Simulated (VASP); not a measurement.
# GaSb in VASP: single point with PBE+D3(BJ)

Aim: the single point of GaSb with PBE+D3(BJ).

All numbers are computed with VASP 6.6.1; they aren't measurements. Logs are shortened: lines on timing, memory, paths and dates and some standing lists are left out, and cuts for length are marked.

### 1 The cell of the first run

The cell holds a slab with vacuum, 2 atoms: a = 4.349 Å, b = 4.349 Å, c = 17.705 Å, α = 90.00°, β = 90.00°, γ = 120.00°.

### 2 Single point, PBE+D3(BJ)

Contents of INCAR:

```
ALGO = Normal ; DIPOL = 0.5 0.5 0.246
EDIFF = 1E-6 ; ENCUT = 400
GGA = PE ; GGA_COMPAT = False
IDIPOL = 3 ; ISIF = 2
ISMEAR = 0 ; IVDW = 12
LASPH = True ; LCHARG = False
LDIPOL = True ; LREAL = False
LWAVE = False ; NBANDS = 16
NELM = 120 ; NELMDL = -8
PREC = Accurate ; SIGMA = 0.05
```

Contents of KPOINTS:

```
k-points
0
Gamma
  6 6 1
```

Contents of POSCAR:

```
GaSb
1.0
    4.3491655765      0.0000000000      0.0000000000
   -2.1745827882      3.7664878745      0.0000000000
    0.0000000000      0.0000000000     17.7051451955
Ga Sb
1 1
Direct
    0.3333333333      0.6666666667      0.2657501615
    0.6666666667      0.3333333333      0.2259230272
```

Potentials or basis: VASP PAW PBE potentials, release 64 (Ga_d, Sb).

On the command line:

```console
$ cat potpaw_PBE.64/Ga_d/POTCAR potpaw_PBE.64/Sb/POTCAR > POTCAR
$ mpirun -np 1 vasp_std > vasp.out
```

OUTCAR:

```text
EDIFF = 1E-6
   ENCUT = 400
   GGA = PE
   ISIF = 2
   ISMEAR = 0
   IVDW = 12
   LASPH = True
   LREAL = False
   NELM = 120
   NELMDL = -8
   PREC = Accurate
 IVDW          = 12

 ion  position               nearest neighbor table
   1  0.333  0.667  0.266-   2 2.61   2 2.61   2 2.61
   2  0.667  0.333  0.226-   1 2.61   1 2.61   1 2.61

  LATTYP: Found a hexagonal cell.
 ALAT       =     4.3491655765
 C/A-ratio  =     4.0709292125

  Lattice vectors:

 A1 = (   4.3491655765,   0.0000000000,   0.0000000000)
 A2 = (  -2.1745827882,   3.7664878745,   0.0000000000)
 A3 = (   0.0000000000,   0.0000000000,  17.7051451955)

Analysis of symmetry for initial positions (statically):
=====================================================================
 Subroutine PRICEL returns:
 Original cell was already a primitive cell.

 Routine SETGRP: Setting up the symmetry group for a
 hexagonal supercell.

 Subroutine GETGRP returns: Found  6 space group operations
 (whereof  6 operations were pure point group operations)
 out of a pool of 24 trial point group operations.

The static configuration has the point symmetry C_3v.

Analysis of symmetry for dynamics (positions and initial velocities):
=====================================================================
 Subroutine PRICEL returns:
 Original cell was already a primitive cell.

 Routine SETGRP: Setting up the symmetry group for a
 hexagonal supercell.

 Subroutine GETGRP returns: Found  6 space group operations
 (whereof  6 operations were pure point group operations)
 out of a pool of 24 trial point group operations.

The dynamic configuration has the point symmetry C_3v.

 Subroutine INISYM returns: Found  6 space group operations
 (whereof  6 operations are pure point group operations),
 and found     1 'primitive' translations

----------------------------------------------------------------------------------------

                                     Primitive cell

  volume of cell :     290.0294

  direct lattice vectors                    reciprocal lattice vectors
     4.349165576  0.000000000  0.000000000     0.229929163  0.132749664  0.000000000
    -2.174582788  3.766487875  0.000000000     0.000000000  0.265499328  0.000000000
     0.000000000  0.000000000 17.705145195     0.000000000  0.000000000  0.056480757

  length of vectors
[... 66 lines left out ...]
   EDIFFG = 0.1E-04   stopping-criterion for IOM
   NSW    =      0    number of steps for IOM
   IBRION =     -1    ionic relax: 0-MD 1-quasi-New 2-CG
   NFREE  =      0    steps in history (QN), initial steepest desc. (CG)
   ISIF   =      2    stress and relaxation
   ISYM   =      2    0-nonsym 1-usesym 2-fastsym
   POTIM  = 0.5000    time-step for ionic-motion
   TEBEG  =    0.0;   TEEND  =   0.0 temperature during run
   PSTRESS=    0.0 pullay stress
   NELECT =      18.0000    total number of electrons
   NUPDOWN=      -1.0000    fix difference up-down
   EMIN   =  10.00;   EMAX   =-10.00  energy-range for DOS
   EFERMI =   0.00;   METHOD = LEGACY
   ISMEAR =     0;   SIGMA  =   0.05  broadening in eV -4-tet -1-fermi 0-gaus
   EFERMI_NEDOS =   21; number of points for ismear=-14 and -15
   IALGO  =     38    algorithm
   IMIX   =      4    mixing-type and parameters
     AMIX     =   0.40;   BMIX     =  1.00
     AMIX_MAG =   1.60;   BMIX_MAG =  1.00
  volume/ion in A,a.u.               =     145.01       978.61
  Fermi-wavevector in a.u.,A,eV,Ry     =   0.648164  1.224853  5.716035  0.420117
  Thomas-Fermi vector in A             =   1.716708
   LORBIT       =      0    0 simple, 1 ext, 2 COOP (PROOUT), +10 PAW based schemes
   GGA     = PE    functional components
   LHFCALC =     F    Hartree Fock is set to
   AEXX    =    0.0000 exact exchange contribution
   IVDW    =    12    specifies the selected vdW correction
   LEPSILON=     F    determine dielectric tensor
   LRPA    =     F    only Hartree local field effects (RPA)
 non-spin polarized calculation
 Gauss-broadening in eV      SIGMA  =   0.05
  energy-cutoff  :      400.00
  volume of cell :      290.03
 maximum number of plane-waves:      5295
   NGX = 15   NGY = 15   NGZ = 57

 number of electron      17.9999992 magnetization

 dipolmoment           0.000000      0.000000     -0.046109 electrons x Angstroem

 Free energy of the ion-electron system (eV)
  ---------------------------------------------------
  ext. energy  EPLUGINS =         0.00000000
  ---------------------------------------------------
  free energy    TOTEN  =        -6.57853968 eV

  energy without entropy =       -6.57853968  energy(sigma->0) =       -6.57853968

 E-fermi :  -2.8590     XC(G=0):  -2.5244

 val. band max:       -3.0781712852   @ k =   0.0000   0.0000   0.0000
 cond. band min:      -2.1578893821   @ k =   0.0000   0.0000   0.0000
 fundamental gap:      0.9202819030
 Fermi energy:        -2.8589764517

 k-point     1 :       0.0000    0.0000    0.0000
  band No.  band energies     occupation
      1     -17.6626      2.00000
      2     -17.6073      2.00000
      3     -17.6073      2.00000
      4     -17.5423      2.00000
      5     -17.5423      2.00000
      6     -13.0117      2.00000
[... 110 lines left out ...]
      3     -17.6103      2.00000
      4     -17.5520      2.00000
      5     -17.5253      2.00000
      6     -11.2474      2.00000
[... 8 lines left out ...]
     15       3.8677      0.00000
     16       3.9154      0.00000

------------------------ aborting loop because EDIFF is reached ----------------------------------------

 vacuum level on the upper side and lower side of the slab       (xc-potential included)        -0.385         0.078

 Edisp (eV)   -0.28298

 E8    (eV) :    -0.1412

  FORCE on cell =-STRESS in cart. coord.  units (eV):
  Direction    XX          YY          ZZ          XY          YZ          ZX
  --------------------------------------------------------------------------------------
  -------------------------------------------------------------------------------------
  Total      -0.01905    -0.01905    -0.04472    -0.00000     0.00000     0.00000
  in kB      -0.10523    -0.10523    -0.24704    -0.00000     0.00000     0.00000
  external pressure =       -0.15 kB  Pullay stress =        0.00 kB

 VOLUME and BASIS-vectors are now :
 -----------------------------------------------------------------------------
  energy-cutoff  :      400.00
  volume of cell :      290.03
      direct lattice vectors                 reciprocal lattice vectors
     4.349165576  0.000000000  0.000000000     0.229929163  0.132749664  0.000000000
    -2.174582788  3.766487875  0.000000000     0.000000000  0.265499328  0.000000000
     0.000000000  0.000000000 17.705145195     0.000000000  0.000000000  0.056480757

 POSITION                                       TOTAL-FORCE (eV/Angst)
 -----------------------------------------------------------------------------------
     -0.00000      2.51099      4.70515         0.000000     -0.000000      0.020234
      2.17458      1.25550      4.00000        -0.000000      0.000000     -0.020234
 -----------------------------------------------------------------------------------
    total drift:                                0.000000      0.000001     -0.000384

  FREE ENERGIE OF THE ION-ELECTRON SYSTEM (eV)
  ---------------------------------------------------
  free  energy   TOTEN  =        -6.8615185497 eV

  energy  without entropy=       -6.8615185497  energy(sigma->0) =       -6.86151855

 vacuum level on the upper side and lower side of the slab         1.541         2.039
```

stdout:

```text
POSCAR found type information on POSCAR GaSb
 POSCAR found :  2 types and       2 ions
 scaLAPACK will be used
 LDA part: xc-table for (Slater+PW92), standard interpolation
 POSCAR, INCAR and KPOINTS ok, starting setup
 FFT: planning ... GRIDC
 FFT: planning ... GRID_SOFT
 FFT: planning ... GRID
 WAVECAR not read
 entering main loop
```

It took 38 s on 1 thread of Intel Xeon Platinum 8488C (Sapphire Rapids), shared host; peak memory 0.3 GiB.

What came out:

| Quantity | Value |
| --- | --- |
| Free energy | -6.8615 eV |
| Largest force | 0.020 eV/Å |
| Band gap on the k mesh | 0.92 eV |
| Dispersion energy per atom | -0.141 eV |

Forces in eV/Å, atoms in the order of the input:
```
Ga   0.000  0.000  0.020
Sb   0.000  0.000 -0.020
```

Levels at points of the mesh, in eV from the valence-band top:
| k point | band 7 | band 8 | band 9 | band 10 | band 11 | band 12 |
| --- | --- | --- | --- | --- | --- | --- |
| (0.00, 0.00, 0.00) | -2.52 | 0.00 | 0.00 | 0.92 | 2.93 | 4.21 |
| (0.50, 0.00, 0.00) | -5.74 | -1.34 | -0.58 | 1.28 | 2.30 | 5.62 |

Caveat: spin-orbit coupling is left out, which moves the levels of the heavy elements.
